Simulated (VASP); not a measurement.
# WSe2 (g.a) in VASP: single point with PBEsol+D3(BJ)

Aim: the single point of WSe2 (g.a) with PBEsol+D3(BJ).

Everything below comes from runs of VASP 6.6.1. Logs are shortened: lines on timing, memory, paths and dates and some standing lists are left out, and cuts for length are marked.

## (1) The cell of the first run

The cell holds a slab with vacuum, 3 atoms: a = 3.208 Å, b = 3.208 Å, c = 24.760 Å, α = 90.00°, β = 90.00°, γ = 120.00°.

## (2) Single point, PBEsol+D3(BJ)

INCAR reads:

```
SYSTEM = WSe2
  PREC = Accurate
  ENCUT = 400
  EDIFF = 1E-6
  ISMEAR = 0
  SIGMA = 0.04
  LREAL = .False.
  LASPH = .True.
  NELM = 120
  ALGO = Normal
  ISIF = 2
  LWAVE = .False.
  LCHARG = .False.
  LDIPOL = .True.
  IDIPOL = 3
  DIPOL = 0.5 0.5 0.379
  GGA = PS
  IVDW = 12
  NBANDS = 20
  GGA_COMPAT = .False.
  NELMDL = -8
```

KPOINTS reads:

```
regular mesh
0
Gamma
  12 12 1
  0 0 0
```

POSCAR reads:

```
WSe2
1.0
    3.2080241159      0.0000000000      0.0000000000
   -1.6040120579      2.7782303803      0.0000000000
    0.0000000000      0.0000000000     24.7600000000
Se W
2 1
Direct
    0.6666666667      0.3333333333      0.3106946122
    0.6666666667      0.3333333333      0.4473822728
    0.3333333333      0.6666666667      0.3790239860
```

Potentials or basis: VASP PAW PBE potentials, release 64 (Se, W_sv).

Started as:

```bash
$ cat potpaw_PBE.64/Se/POTCAR potpaw_PBE.64/W_sv/POTCAR > POTCAR
$ mpirun -np 1 vasp_std > vasp.out
```

OUTCAR:

```text
SYSTEM = WSe2
   PREC = Accurate
   ENCUT = 400
   EDIFF = 1E-6
   ISMEAR = 0
   LREAL = .False.
   LASPH = .True.
   NELM = 120
   ISIF = 2
   GGA = PS
   IVDW = 12
   NELMDL = -8
 IVDW          = 12

 ion  position               nearest neighbor table
   1  0.667  0.333  0.311-   3 2.51   3 2.51   3 2.51
   2  0.667  0.333  0.447-   3 2.51   3 2.51   3 2.51
   3  0.333  0.667  0.379-   1 2.51   1 2.51   1 2.51   2 2.51   2 2.51   2 2.51

  LATTYP: Found a hexagonal cell.
 ALAT       =     3.2080241159
 C/A-ratio  =     7.7181464682

  Lattice vectors:

 A1 = (   3.2080241159,   0.0000000000,   0.0000000000)
 A2 = (  -1.6040120579,   2.7782303803,   0.0000000000)
 A3 = (   0.0000000000,   0.0000000000,  24.7600000000)

Analysis of symmetry for initial positions (statically):
=====================================================================
 Subroutine PRICEL returns:
 Original cell was already a primitive cell.

 Routine SETGRP: Setting up the symmetry group for a
 hexagonal supercell.

 Subroutine GETGRP returns: Found  6 space group operations
 (whereof  6 operations were pure point group operations)
 out of a pool of 24 trial point group operations.

The static configuration has the point symmetry C_3v.

Analysis of symmetry for dynamics (positions and initial velocities):
=====================================================================
 Subroutine PRICEL returns:
 Original cell was already a primitive cell.

 Routine SETGRP: Setting up the symmetry group for a
 hexagonal supercell.

 Subroutine GETGRP returns: Found  6 space group operations
 (whereof  6 operations were pure point group operations)
 out of a pool of 24 trial point group operations.

The dynamic configuration has the point symmetry C_3v.

 Subroutine INISYM returns: Found  6 space group operations
 (whereof  6 operations are pure point group operations),
 and found     1 'primitive' translations

----------------------------------------------------------------------------------------

                                     Primitive cell

  volume of cell :     220.6767

  direct lattice vectors                    reciprocal lattice vectors
     3.208024116  0.000000000  0.000000000     0.311718355  0.179970676  0.000000000
    -1.604012058  2.778230380  0.000000000     0.000000000  0.359941352  0.000000000
     0.000000000  0.000000000 24.760000000     0.000000000  0.000000000  0.040387722

  length of vectors
     3.208024116  3.208024116 24.760000000     0.359941352  0.359941352  0.040387722

  position of ions in fractional coordinates (direct lattice)
     0.666666667  0.333333333  0.310694612
     0.666666667  0.333333333  0.447382273
     0.333333333  0.666666667  0.379023986

  ion indices of the primitive-cell ions
   primitive index   ion index
                 1           1
                 2           2
                 3           3

----------------------------------------------------------------------------------------

 KPOINTS: regular mesh

Automatic generation of k-mesh.
 Grid dimensions read from file:
 generate k-points for:   12   12    1

 Generating k-lattice:

  Cartesian coordinates                     Fractional coordinates (reciprocal lattice)
     0.025976530  0.014997556  0.000000000     0.083333333  0.000000000  0.000000000
     0.000000000  0.029995113  0.000000000     0.000000000  0.083333333  0.000000000
     0.000000000  0.000000000  0.040387722     0.000000000  0.000000000  1.000000000

  Length of vectors
     0.029995113  0.029995113  0.040387722

  Shift w.r.t. Gamma in fractional coordinates (k-lattice)
     0.000000000  0.000000000  0.000000000

 Subroutine IBZKPT returns following result:
 ===========================================

 Found     19 irreducible k-points:

 Following reciprocal coordinates:
            Coordinates               Weight
  0.000000  0.000000  0.000000      1.000000
  0.083333  0.000000  0.000000      6.000000
  0.166667  0.000000  0.000000      6.000000
  0.250000 -0.000000  0.000000      6.000000
  0.333333  0.000000  0.000000      6.000000
  0.416667 -0.000000  0.000000      6.000000
[... 11 lines left out ...]
  0.333333  0.250000  0.000000     12.000000
  0.333333  0.333333  0.000000      2.000000
   k-points           NKPTS =     19   k-points in BZ     NKDIM =     19   number of bands    NBANDS=     20
   number of dos      NEDOS =    301   number of ions     NIONS =      3
   total plane-waves  NPLWV =  93312
   dimension x,y,z NGX =    24 NGY =   24 NGZ =  162
   dimension x,y,z NGXF=    48 NGYF=   48 NGZF=  324
   ions per type =               2   1
   NGX,Y,Z   is equivalent  to a cutoff of  12.44, 12.44, 10.88 a.u.
   NGXF,Y,Z  is equivalent  to a cutoff of  24.87, 24.87, 21.75 a.u.
 SYSTEM =  WSe2
   PREC   = accura    normal or accurate (medium, high low for compatibility)
   ISTART =      0    job   : 0-new  1-cont  2-samecut
   ICHARG =      2    charge: 1-file 2-atom 10-const
   ISPIN  =      1    spin polarized calculation?
   LNONCOLLINEAR =      F non collinear calculations
   LSORBIT =      F    spin-orbit coupling
   LASPH  =      T    aspherical Exc in radial PAW
   ENCUT  =  400.0 eV  29.40 Ry    5.42 a.u.   5.23  5.23 40.38*2*pi/ulx,y,z
   NELM   =    120;   NELMIN=  2; NELMDL= -8     # of ELM steps
   EDIFF  = 0.1E-05   stopping-criterion for ELM
   LREAL  =      F    real-space projection
   EDIFFG = 0.1E-04   stopping-criterion for IOM
   NSW    =      0    number of steps for IOM
   IBRION =     -1    ionic relax: 0-MD 1-quasi-New 2-CG
   NFREE  =      0    steps in history (QN), initial steepest desc. (CG)
   ISIF   =      2    stress and relaxation
   ISYM   =      2    0-nonsym 1-usesym 2-fastsym
   POTIM  = 0.5000    time-step for ionic-motion
   TEBEG  =    0.0;   TEEND  =   0.0 temperature during run
   PSTRESS=    0.0 pullay stress
   NELECT =      26.0000    total number of electrons
   NUPDOWN=      -1.0000    fix difference up-down
   EMIN   =  10.00;   EMAX   =-10.00  energy-range for DOS
   EFERMI =   0.00;   METHOD = LEGACY
   ISMEAR =     0;   SIGMA  =   0.04  broadening in eV -4-tet -1-fermi 0-gaus
   EFERMI_NEDOS =   21; number of points for ismear=-14 and -15
   IALGO  =     38    algorithm
   IMIX   =      4    mixing-type and parameters
     AMIX     =   0.40;   BMIX     =  1.00
     AMIX_MAG =   1.60;   BMIX_MAG =  1.00
  volume/ion in A,a.u.               =      73.56       496.40
  Fermi-wavevector in a.u.,A,eV,Ry     =   0.802565  1.516629  8.763665  0.644111
  Thomas-Fermi vector in A             =   1.910267
   LORBIT       =      0    0 simple, 1 ext, 2 COOP (PROOUT), +10 PAW based schemes
   GGA     = PS    functional components
   LHFCALC =     F    Hartree Fock is set to
   AEXX    =    0.0000 exact exchange contribution
   IVDW    =    12    specifies the selected vdW correction
   LEPSILON=     F    determine dielectric tensor
   LRPA    =     F    only Hartree local field effects (RPA)
 non-spin polarized calculation
 Gauss-broadening in eV      SIGMA  =   0.04
  energy-cutoff  :      400.00
  volume of cell :      220.68
 maximum number of plane-waves:      4032
 NGX is ok and might be reduce to    24
   NGX = 11   NGY = 11   NGZ = 81

 dipolmoment           0.000000      0.000000      0.000048 electrons x Angstroem

 number of electron      26.0000002 magnetization

 dipolmoment           0.000000      0.000000     -0.000031 electrons x Angstroem

 Free energy of the ion-electron system (eV)
  ---------------------------------------------------
  ext. energy  EPLUGINS =         0.00000000
  ---------------------------------------------------
  free energy    TOTEN  =       -23.19690826 eV

  energy without entropy =      -23.19690826  energy(sigma->0) =      -23.19690826

 E-fermi :  -1.8604     XC(G=0):  -3.3439

 val. band max:       -2.0735750124   @ k =   0.3333   0.3333   0.0000
 cond. band min:      -0.4781260223   @ k =   0.1667   0.1667   0.0000
 fundamental gap:      1.5954489901
 Fermi energy:        -1.8604116420

 k-point     1 :       0.0000    0.0000    0.0000
  band No.  band energies     occupation
      1     -75.9398      2.00000
      2     -40.2547      2.00000
      3     -40.0354      2.00000
      4     -40.0354      2.00000
      5     -17.1766      2.00000
      6     -15.8874      2.00000
[... 12 lines left out ...]
     19       2.6914      0.00000
     20       3.1097      0.00000

 k-point     2 :       0.0833    0.0000    0.0000
  band No.  band energies     occupation
      1     -75.9388      2.00000
      2     -40.2507      2.00000
      3     -40.0564      2.00000
      4     -40.0402      2.00000
      5     -17.0598      2.00000
      6     -15.8263      2.00000
[... 12 lines left out ...]
     19       2.8389      0.00000
     20       3.2957      0.00000

 k-point     3 :       0.1667    0.0000    0.0000
  band No.  band energies     occupation
      1     -75.9361      2.00000
      2     -40.2397      2.00000
      3     -40.1133      2.00000
      4     -40.0535      2.00000
      5     -16.7239      2.00000
      6     -15.6510      2.00000
[... 12 lines left out ...]
     19       3.2555      0.00000
     20       3.7189      0.00000

 k-point     4 :       0.2500   -0.0000    0.0000
  band No.  band energies     occupation
      1     -75.9323      2.00000
      2     -40.2246      2.00000
      3     -40.1901      2.00000
      4     -40.0716      2.00000
      5     -16.2141      2.00000
      6     -15.3873      2.00000
[... 314 lines left out ...]
 k-point    18 :       0.3333    0.2500    0.0000
  band No.  band energies     occupation
      1     -75.9234      2.00000
      2     -40.2880      2.00000
      3     -40.1965      2.00000
      4     -40.1888      2.00000
      5     -14.6276      2.00000
      6     -14.5781      2.00000
[... 12 lines left out ...]
     19       5.2312      0.00000
     20       6.4352      0.00000

 k-point    19 :       0.3333    0.3333    0.0000
  band No.  band energies     occupation
      1     -75.9228      2.00000
      2     -40.2633      2.00000
      3     -40.2339      2.00000
      4     -40.1868      2.00000
      5     -14.5202      2.00000
      6     -14.5182      2.00000
[... 12 lines left out ...]
     19       4.6654      0.00000
     20       6.6536      0.00000

------------------------ aborting loop because EDIFF is reached ----------------------------------------

 vacuum level on the upper side and lower side of the slab       (xc-potential included)        -0.011        -0.010

 Edisp (eV)   -0.89296

 E8    (eV) :    -0.6227

  FORCE on cell =-STRESS in cart. coord.  units (eV):
  Direction    XX          YY          ZZ          XY          YZ          ZX
  --------------------------------------------------------------------------------------
  -------------------------------------------------------------------------------------
  Total       1.07935     1.07935     0.26913     0.00000     0.00000     0.00000
  in kB       7.83636     7.83636     1.95398     0.00000     0.00000     0.00000
  external pressure =        5.88 kB  Pullay stress =        0.00 kB

 VOLUME and BASIS-vectors are now :
 -----------------------------------------------------------------------------
  energy-cutoff  :      400.00
  volume of cell :      220.68
      direct lattice vectors                 reciprocal lattice vectors
     3.208024116  0.000000000  0.000000000     0.311718355  0.179970676  0.000000000
    -1.604012058  2.778230380  0.000000000     0.000000000  0.359941352  0.000000000
     0.000000000  0.000000000 24.760000000     0.000000000  0.000000000  0.040387722

 POSITION                                       TOTAL-FORCE (eV/Angst)
 -----------------------------------------------------------------------------------
      1.60401      0.92608      7.69280         0.000000     -0.000000     -0.094573
      1.60401      0.92608     11.07719         0.000000     -0.000000      0.083285
     -0.00000      1.85215      9.38463        -0.000000      0.000000      0.011288
 -----------------------------------------------------------------------------------
    total drift:                                0.000000     -0.000000     -0.000347

  FREE ENERGIE OF THE ION-ELECTRON SYSTEM (eV)
  ---------------------------------------------------
  free  energy   TOTEN  =       -24.0898725161 eV

  energy  without entropy=      -24.0898725161  energy(sigma->0) =      -24.08987252

 vacuum level on the upper side and lower side of the slab         2.986         2.987
```

Run time: 2.9 min. Hardware: 1 thread of Intel Xeon 8259CL, shared host; peak memory 0.32 GiB.

Results:

```yaml
Free_energy: -24.0899 eV
Largest_force: 0.095 eV/Å
Band_gap_on_the_k_mesh: 1.60 eV, indirect (least direct gap 1.96 eV)
Dispersion_energy_per_atom: -0.298 eV
```

Forces in eV/Å, atoms in the order of the input:
```
Se   0.000  0.000 -0.095
Se   0.000  0.000  0.083
W    0.000  0.000  0.011
```

Caveat: the PAW data sets were made with another functional, which shifts forces and pressure a little; spin-orbit coupling is left out, which moves the levels of the heavy elements.
